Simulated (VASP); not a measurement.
# Sb (Im-3m) in VASP: further runs

Runs on Sb. Level: LDA. Tasks: relaxation of cell and atoms, single point.

Everything below comes from runs of VASP 6.6.1. Logs are shortened: lines on timing, memory, paths and dates and some standing lists are left out, and cuts for length are marked.

## (1) The cell of the first run

Symmetry: Im-3m, No. 229, cubic system. The conventional cell has a = 3.450 Å, b = 3.450 Å, c = 3.450 Å, α = 90.00°, β = 90.00°, γ = 90.00°. Within 3.9 Å of Sb (site symmetry m-3m) lie 14 Sb at 2.99 to 3.45 Å.

This isn't the form of Sb at room conditions, which is rhombohedral.

## (2) Relaxation of cell and atoms, LDA

INCAR

```
PREC = Accurate ; ENCUT = 500
EDIFF = 1E-7 ; ISMEAR = 1
SIGMA = 0.1 ; LREAL = F
LASPH = T ; NELM = 120
ALGO = Normal ; ISIF = 3
LWAVE = F ; LCHARG = F
GGA = CA ; IBRION = 2
NSW = 100 ; EDIFFG = -0.002
GGA_COMPAT = F ; NELMIN = 4
```

KPOINTS

```
regular mesh
0
Gamma
  16 16 16
```

POSCAR

```
Sb
1.0
   -1.7250000000      1.7250000000      1.7250000000
    1.7250000000     -1.7250000000      1.7250000000
    1.7250000000      1.7250000000     -1.7250000000
Sb
1
Direct
    0.0000000000      0.0000000000      0.0000000000
```

Potentials or basis: VASP PAW LDA potentials, release 64 (Sb).

The run is started by

```bash
> cat potpaw_LDA.64/Sb/POTCAR > POTCAR
> mpirun -np 1 vasp_std > vasp.out
```

OUTCAR:

```text
PREC = Accurate
   ENCUT = 500
   EDIFF = 1E-7
   ISMEAR = 1
   LREAL = F
   LASPH = T
   NELM = 120
   ISIF = 3
   GGA = CA
   IBRION = 2
   NSW = 100
   EDIFFG = -0.002
   NELMIN = 4

 ion  position               nearest neighbor table
   1  0.000  0.000  0.000-

  LATTYP: Found a body centered cubic cell.
 ALAT       =     3.4500000000

  Lattice vectors:

 A1 = (  -1.7250000000,   1.7250000000,   1.7250000000)
 A2 = (   1.7250000000,  -1.7250000000,   1.7250000000)
 A3 = (   1.7250000000,   1.7250000000,  -1.7250000000)

Analysis of symmetry for initial positions (statically):
=====================================================================
 Subroutine PRICEL returns:
 Original cell was already a primitive cell.

 Routine SETGRP: Setting up the symmetry group for a
 body centered cubic supercell.

 Subroutine GETGRP returns: Found 48 space group operations
 (whereof 48 operations were pure point group operations)
 out of a pool of 48 trial point group operations.

The static configuration has the point symmetry O_h .

Analysis of symmetry for dynamics (positions and initial velocities):
=====================================================================
 Subroutine PRICEL returns:
 Original cell was already a primitive cell.

 Routine SETGRP: Setting up the symmetry group for a
 body centered cubic supercell.

 Subroutine GETGRP returns: Found 48 space group operations
 (whereof 48 operations were pure point group operations)
 out of a pool of 48 trial point group operations.

The dynamic configuration has the point symmetry O_h .

 Subroutine INISYM returns: Found 48 space group operations
 (whereof 48 operations are pure point group operations),
 and found     1 'primitive' translations

----------------------------------------------------------------------------------------

                                     Primitive cell

  volume of cell :      20.5318

  direct lattice vectors                    reciprocal lattice vectors
    -1.725000000  1.725000000  1.725000000     0.000000000  0.289855072  0.289855072
     1.725000000 -1.725000000  1.725000000     0.289855072  0.000000000  0.289855072
     1.725000000  1.725000000 -1.725000000     0.289855072  0.289855072  0.000000000

  length of vectors
     2.987787643  2.987787643  2.987787643     0.409916975  0.409916975  0.409916975

  position of ions in fractional coordinates (direct lattice)
     0.000000000  0.000000000  0.000000000

  ion indices of the primitive-cell ions
   primitive index   ion index
                 1           1

----------------------------------------------------------------------------------------

 KPOINTS: regular mesh

Automatic generation of k-mesh.
 Grid dimensions read from file:
 generate k-points for:   16   16   16

 Generating k-lattice:

  Cartesian coordinates                     Fractional coordinates (reciprocal lattice)
     0.000000000  0.018115942  0.018115942     0.062500000  0.000000000  0.000000000
     0.018115942  0.000000000  0.018115942     0.000000000  0.062500000  0.000000000
     0.018115942  0.018115942  0.000000000     0.000000000  0.000000000  0.062500000

  Length of vectors
     0.025619811  0.025619811  0.025619811

  Shift w.r.t. Gamma in fractional coordinates (k-lattice)
     0.000000000  0.000000000  0.000000000

 Subroutine IBZKPT returns following result:
 ===========================================

 Found    145 irreducible k-points:

 Following reciprocal coordinates:
            Coordinates               Weight
  0.000000  0.000000  0.000000      1.000000
  0.062500  0.000000  0.000000     12.000000
  0.125000  0.000000  0.000000     12.000000
  0.187500  0.000000  0.000000     12.000000
  0.250000  0.000000  0.000000     12.000000
  0.312500  0.000000  0.000000     12.000000
[... 16 lines left out ...]
  0.187500  0.187500  0.000000     24.000000
  0.250000  0.187500  0.000000     48.000000
 [... further k-points ...]
   k-points           NKPTS =    145   k-points in BZ     NKDIM =    145   number of bands    NBANDS=      6
   number of dos      NEDOS =    301   number of ions     NIONS =      1
   total plane-waves  NPLWV =  13824
   dimension x,y,z NGX =    24 NGY =   24 NGZ =   24
   dimension x,y,z NGXF=    48 NGYF=   48 NGZF=   48
   ions per type =               1
   NGX,Y,Z   is equivalent  to a cutoff of  13.35, 13.35, 13.35 a.u.
   NGXF,Y,Z  is equivalent  to a cutoff of  26.71, 26.71, 26.71 a.u.
 SYSTEM =  unknown system
   PREC   = accura    normal or accurate (medium, high low for compatibility)
   ISTART =      0    job   : 0-new  1-cont  2-samecut
   ICHARG =      2    charge: 1-file 2-atom 10-const
   ISPIN  =      1    spin polarized calculation?
   LNONCOLLINEAR =      F non collinear calculations
   LSORBIT =      F    spin-orbit coupling
   LASPH  =      T    aspherical Exc in radial PAW
   ENCUT  =  500.0 eV  36.75 Ry    6.06 a.u.   5.45  5.45  5.45*2*pi/ulx,y,z
   NELM   =    120;   NELMIN=  4; NELMDL= -5     # of ELM steps
   EDIFF  = 0.1E-06   stopping-criterion for ELM
   LREAL  =      F    real-space projection
   EDIFFG = -.2E-02   stopping-criterion for IOM
   NSW    =    100    number of steps for IOM
   IBRION =      2    ionic relax: 0-MD 1-quasi-New 2-CG
   NFREE  =      1    steps in history (QN), initial steepest desc. (CG)
   ISIF   =      3    stress and relaxation
   ISYM   =      2    0-nonsym 1-usesym 2-fastsym
   POTIM  = 0.5000    time-step for ionic-motion
   TEBEG  =    0.0;   TEEND  =   0.0 temperature during run
   PSTRESS=    0.0 pullay stress
   NELECT =       5.0000    total number of electrons
   NUPDOWN=      -1.0000    fix difference up-down
   EMIN   =  10.00;   EMAX   =-10.00  energy-range for DOS
   EFERMI =   0.00;   METHOD = LEGACY
   ISMEAR =     1;   SIGMA  =   0.10  broadening in eV -4-tet -1-fermi 0-gaus
   EFERMI_NEDOS =   21; number of points for ismear=-14 and -15
   IALGO  =     38    algorithm
   IMIX   =      4    mixing-type and parameters
     AMIX     =   0.40;   BMIX     =  1.00
     AMIX_MAG =   1.60;   BMIX_MAG =  1.00
  volume/ion in A,a.u.               =      20.53       138.56
  Fermi-wavevector in a.u.,A,eV,Ry     =   1.022325  1.931915 14.220113  1.045149
  Thomas-Fermi vector in A             =   2.155998
   LORBIT       =      0    0 simple, 1 ext, 2 COOP (PROOUT), +10 PAW based schemes
   GGA     = CA    functional components
   LHFCALC =     F    Hartree Fock is set to
   AEXX    =    0.0000 exact exchange contribution
   IVDW    =     0    specifies the selected vdW correction
   LEPSILON=     F    determine dielectric tensor
   LRPA    =     F    only Hartree local field effects (RPA)
 conjugate gradient relaxation of ions
 non-spin polarized calculation
 Methfessel and Paxton  Order N= 1 SIGMA  =   0.10
  energy-cutoff  :      500.00
  volume of cell :       20.53
 maximum number of plane-waves:       540
 NGX is ok and might be reduce to    24

--------------------------------------- Ionic step        1  -------------------------------------------

 number of electron       5.0000000 magnetization

 Free energy of the ion-electron system (eV)
  ---------------------------------------------------
  ext. energy  EPLUGINS =         0.00000000
  ---------------------------------------------------
  free energy    TOTEN  =        -4.29442277 eV

  energy without entropy =       -4.29460292  energy(sigma->0) =       -4.29448282

 E-fermi :  12.4498     XC(G=0): -11.5742

 val. band max:       12.4437825253   @ k =  -0.3750   0.4375   0.1250
 cond. band min:      12.5360865477   @ k =  -0.4375   0.4375   0.1875
 fundamental gap:      0.0923040223
 Fermi energy:        12.4498130330

 k-point     1 :       0.0000    0.0000    0.0000
  band No.  band energies     occupation
      1      -2.9250      2.00000
      2      20.2403      0.00000
      3      20.2403      0.00000
      4      20.2403      0.00000
      5      23.6828      0.00000
      6      23.6828      0.00000
[... 199 lines left out ...]
 k-point    24 :       0.2500    0.1875    0.0000
  band No.  band energies     occupation
      1       0.9092      2.00000
      2       9.3154      2.00000
      3      11.7350      2.00000
      4      16.0953      0.00000
      5      21.7023      0.00000
      6      22.9094      0.00000

 [... further k-points ...]

------------------------ aborting loop because EDIFF is reached ----------------------------------------

  FORCE on cell =-STRESS in cart. coord.  units (eV):
  Direction    XX          YY          ZZ          XY          YZ          ZX
  --------------------------------------------------------------------------------------
  -------------------------------------------------------------------------------------
  Total        3.3618975      3.3618975      3.3618975      0.0000000      0.0000000     -0.0000000
  in kB      262.3419601    262.3419601    262.3419601      0.0000000      0.0000000     -0.0000000
  external PRESSURE =     262.3419601 kB  Pullay stress =       0.0000000 kB
[... 22 lines left out ...]
--------------------------------------- Ionic step        2  -------------------------------------------

 number of electron       5.0000001 magnetization

 E-fermi :   6.1028     XC(G=0):  -9.6204

 val. band max:        6.0717607424   @ k =   0.2500   0.2500   0.1250
 cond. band min:       6.1136129635   @ k =   0.3125   0.1250   0.0625
 fundamental gap:      0.0418522210
 Fermi energy:         6.1028056004

 k-point     1 :       0.0000    0.0000    0.0000
  band No.  band energies     occupation
      1      -5.4647      2.00000
      2      10.2733      0.00000
      3      10.2733      0.00000
      4      10.2733      0.00000
      5      15.8566      0.00000
      6      15.8566      0.00000
[... 199 lines left out ...]
 k-point    24 :       0.2500    0.1875    0.0000
  band No.  band energies     occupation
      1      -3.1878      2.00000
      2       3.6153      2.00000
      3       5.9681      2.06701
      4       8.6189      0.00000
      5      13.5003      0.00000
      6      14.8622      0.00000

 [... further k-points ...]

------------------------ aborting loop because EDIFF is reached ----------------------------------------

  FORCE on cell =-STRESS in cart. coord.  units (eV):
  Direction    XX          YY          ZZ          XY          YZ          ZX
  --------------------------------------------------------------------------------------
  -------------------------------------------------------------------------------------
  Total       -2.0222264     -2.0222264     -2.0222264      0.0000000      0.0000000      0.0000000
  in kB     -100.5275723   -100.5275723   -100.5275723      0.0000000      0.0000000      0.0000000
  external PRESSURE =    -100.5275723 kB  Pullay stress =       0.0000000 kB
[... 51 lines left out ...]
  FREE ENERGIE OF THE ION-ELECTRON SYSTEM (eV)
  ---------------------------------------------------
  free  energy   TOTEN  =        -4.6238668876 eV

  energy  without entropy=       -4.6237926074  energy(sigma->0) =       -4.62384213

[... ionic steps 4 to 18 ...]

--------------------------------------- Ionic step       19  -------------------------------------------

 number of electron       5.0000000 magnetization

------------------------ aborting loop because EDIFF is reached ----------------------------------------
[... 65 lines left out ...]
--------------------------------------- Ionic step       21  -------------------------------------------

 number of electron       4.9999999 magnetization

 Free energy of the ion-electron system (eV)
  ---------------------------------------------------
  ext. energy  EPLUGINS =         0.00000000
  ---------------------------------------------------
  free energy    TOTEN  =        -4.62421588 eV

  energy without entropy =       -4.62418097  energy(sigma->0) =       -4.62420425

 E-fermi :   8.9942     XC(G=0): -10.6036

 val. band max:        8.9928822383   @ k =  -0.4375   0.5000   0.3125
 cond. band min:       9.0893912005   @ k =   0.1250   0.1250   0.0625
 fundamental gap:      0.0965089623
 Fermi energy:         8.9942213444

 k-point     1 :       0.0000    0.0000    0.0000
  band No.  band energies     occupation
      1      -4.2309      2.00000
      2      14.8771      0.00000
      3      14.8771      0.00000
      4      14.8771      0.00000
      5      19.5499      0.00000
      6      19.5499      0.00000
[... 199 lines left out ...]
 k-point    24 :       0.2500    0.1875    0.0000
  band No.  band energies     occupation
      1      -1.1668      2.00000
      2       6.2085      2.00000
      3       8.6659      2.00004
      4      12.1862      0.00000
      5      17.3322      0.00000
      6      18.6854      0.00000

 [... further k-points ...]

------------------------ aborting loop because EDIFF is reached ----------------------------------------

  FORCE on cell =-STRESS in cart. coord.  units (eV):
  Direction    XX          YY          ZZ          XY          YZ          ZX
  --------------------------------------------------------------------------------------
  -------------------------------------------------------------------------------------
  Total       -0.0001693     -0.0001693     -0.0001693     -0.0000000      0.0000000     -0.0000000
  in kB       -0.0106315     -0.0106315     -0.0106315     -0.0000000      0.0000000     -0.0000000
  external PRESSURE =      -0.0106315 kB  Pullay stress =       0.0000000 kB
[... 16 lines left out ...]
  FREE ENERGIE OF THE ION-ELECTRON SYSTEM (eV)
  ---------------------------------------------------
  free  energy   TOTEN  =        -4.6242158824 eV

  energy  without entropy=       -4.6241809703  energy(sigma->0) =       -4.62420425

 reached required accuracy - stopping structural energy minimisation
```

It used 100 s of CPU time on 1 thread of Intel Xeon 8481C, on a shared host.

Results:

```
Free energy                           : -4.6242 eV
Relaxed volume                        : 25.51 Å³/atom
Relaxed cell                          : a = 3.212 Å, b = 3.212 Å, c = 3.212 Å, α = 109.47°, β = 109.47°, γ = 109.47°
Space group after relaxing (to 0.1 Å) : Im-3m (No. 229)
Energy gained by relaxing             : 329.8 meV/atom
Ionic steps                           : 21
Pressure after relaxing               : 0.0 GPa
Band gap on the k mesh                : zero (an odd number of electrons rules out a gap without spin polarisation)
```

The path:
| step | energy change (eV) | largest force (eV/Å) | pressure (GPa) | volume (Å³) |
| --- | --- | --- | --- | --- |
| 1 | 0.0000 | 0.0000 | 26.23 | 20.53 |
| 2 | -0.0741 | 0.0000 | -10.05 | 32.23 |
| 3 | -0.3294 | 0.0000 | -0.55 | 25.71 |
| 4 | -0.3298 | 0.0000 | -0.16 | 25.57 |
| 5 | -0.3298 | 0.0000 | 0.14 | 25.46 |
| 6 | -0.3298 | 0.0000 | 0.14 | 25.46 |
| 7 | -0.3298 | 0.0000 | 0.13 | 25.47 |
| 8 | -0.3298 | 0.0000 | 0.13 | 25.47 |
| 9 | -0.3298 | 0.0000 | 0.13 | 25.47 |
| 10 | -0.3298 | 0.0000 | 0.13 | 25.47 |
| 11 | -0.3298 | 0.0000 | 0.13 | 25.47 |
| 12 | -0.3298 | 0.0000 | 0.13 | 25.47 |
| 13 | -0.3298 | 0.0000 | 0.13 | 25.47 |
| 14 | -0.3298 | 0.0000 | 0.13 | 25.47 |
| 15 | -0.3298 | 0.0000 | 0.13 | 25.47 |
| 16 | -0.3298 | 0.0000 | 0.12 | 25.47 |
| 17 | -0.3298 | 0.0000 | 0.11 | 25.47 |
| 18 | -0.3298 | 0.0000 | 0.09 | 25.48 |
| 19 | -0.3298 | 0.0000 | 0.04 | 25.50 |
| 20 | -0.3298 | 0.0000 | -0.05 | 25.53 |
| 21 | -0.3298 | 0.0000 | 0.00 | 25.51 |

Final structure:
```xyz
1
Lattice="-1.8546 1.8546 1.8546 1.8546 -1.8546 1.8546 1.8546 1.8546 -1.8546" Properties=species:S:1:pos:R:3 pbc="T T T"
Sb    0.0000    0.0000    0.0000
```

Caveat: the volume moved by over 15 % at a fixed basis, so the end points are rough; spin-orbit coupling is left out, which moves the levels of the heavy elements; an odd number of electrons without spin polarisation forces a metal; a magnetic or distorted state may lie lower.

## (3) Single point, LDA

This run uses another cell than the first one, of 25.50 Å³/atom.

INCAR

```
PREC     = Accurate       # precision mode
ENCUT    = 500            # plane-wave cutoff, eV
EDIFF    = 1E-6           # SCF threshold, eV
ISMEAR   = -1             # smearing method
SIGMA    = 0.1            # smearing width, eV
LREAL    = False          # projectors in reciprocal space
LASPH    = True           # aspherical terms in the spheres
NELM     = 120            # most SCF steps
ALGO     = Normal         # electronic algorithm
ISIF     = 2              # what is computed and relaxed
LWAVE    = False          # write WAVECAR
LCHARG   = True           # write CHGCAR
GGA      = CA             # functional
LELF     = True           # ELF
LVHAR    = True         
NBANDS   = 8              # bands
GGA_COMPAT= False
```

KPOINTS

```
Automatic mesh
0
Gamma
  16 16 16
```

POSCAR

```
Sb
1.0
   -1.8542987027      1.8542987027      1.8542987027
    1.8542987027     -1.8542987027      1.8542987027
    1.8542987027      1.8542987027     -1.8542987027
Sb
1
Direct
    0.0000000000      0.0000000000      0.0000000000
```

Potentials or basis: VASP PAW LDA potentials, release 64 (Sb).

The run is started by

```bash
> cat potpaw_LDA.64/Sb/POTCAR > POTCAR
> mpirun -np 1 vasp_std > vasp.out
```

Wall time 9.9 s (1 thread of Intel Xeon 8481C, shared host); peak memory 0.14 GiB.

Results (log left out):

* Free energy: -4.6352 eV
* Pressure: 0.1 GPa
* Band gap on the k mesh: zero (an odd number of electrons rules out a gap without spin polarisation)

Levels at points of the mesh, in eV from the Fermi level:
```
           k point  band 1  band 2  band 3  band 4  band 5  band 6
(0.00, 0.00, 0.00)  -13.25    5.86    5.86    5.86   10.53   10.53
(0.50, 0.00, 0.00)   -8.92   -5.87    1.81    3.91    6.64    7.00
(0.50, 0.50, 0.50)   -5.40   -2.08   -2.08   -2.08    2.96    2.96
```

Caveat: spin-orbit coupling is left out, which moves the levels of the heavy elements; an odd number of electrons without spin polarisation forces a metal; a magnetic or distorted state may lie lower.

The gap in the log of VASP goes by the Fermi energy; the results here count the filled bands.